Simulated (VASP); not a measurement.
# Rh: electric field gradients with LDA

The system is Rh.

```xyz
1
Lattice="0.0000 1.8825 1.9016 1.8825 0.0000 1.9016 1.8825 1.8825 0.0000" Properties=species:S:1:pos:R:3 pbc="T T T"
Rh    0.0000    0.0000    0.0000
```

This cell differs from its parent crystal: equal xx and yy strain of -1 %.

```
Program                : VASP 6.6.1
Task                   : electric field gradients
Functional             : LDA
Potentials or basis    : VASP PAW LDA potentials, release 64 (Rh_pv)
Cutoff                 : 400 eV
k mesh                 : 16 × 16 × 16
Occupations            : fermi-dirac, width 0.03 eV
Spin                   : no spin polarisation
Dipole correction      : no
Further INCAR settings : ALGO = Normal; EDIFF = 1e-08; NBANDS = 14
```

```yaml
Pressure: -6.1 GPa
Band_gap_on_the_k_mesh: zero (an odd number of electrons rules out a gap without spin polarisation)
Largest_electric_field_gradient_by_atom: Rh +0.9 V/Å²
```

Stress tensor (GPa, compression positive):
```
-5.26  0.00  0.00
 0.00 -5.26  0.00
 0.00  0.00 -7.81
```

Levels at points of the mesh, in eV from the Fermi level:
```tsv
k point	band 5	band 6	band 7	band 8	band 9	band 10
(0.00, 0.00, 0.00)	-3.27	-3.16	-3.16	-1.07	-0.93	15.94
(0.50, 0.00, 0.00)	-3.32	-3.21	0.59	0.64	0.68	8.80
(0.50, 0.50, 0.00)	-6.15	0.61	1.04	1.04	3.09	12.32
(0.50, 0.00, 0.50)	-6.16	0.60	0.99	1.09	3.31	12.60
```

Electric field gradients, principal values (V/Å²):
| atom | least | middle | greatest (by size) |
| --- | --- | --- | --- |
| 1 Rh | -0.432 | -0.434 | 0.866 |

Wall time 40 s on 1 thread of Intel Xeon 8481C, on a shared host, peak memory 0.15 GiB.

Caveat: the cell differs from its parent crystal (equal xx and yy strain of -1 %); the cell stands under tension; without QUAD_EFG the Cq values of the log hold for a quadrupole moment of 1 mb, not for the nuclei.
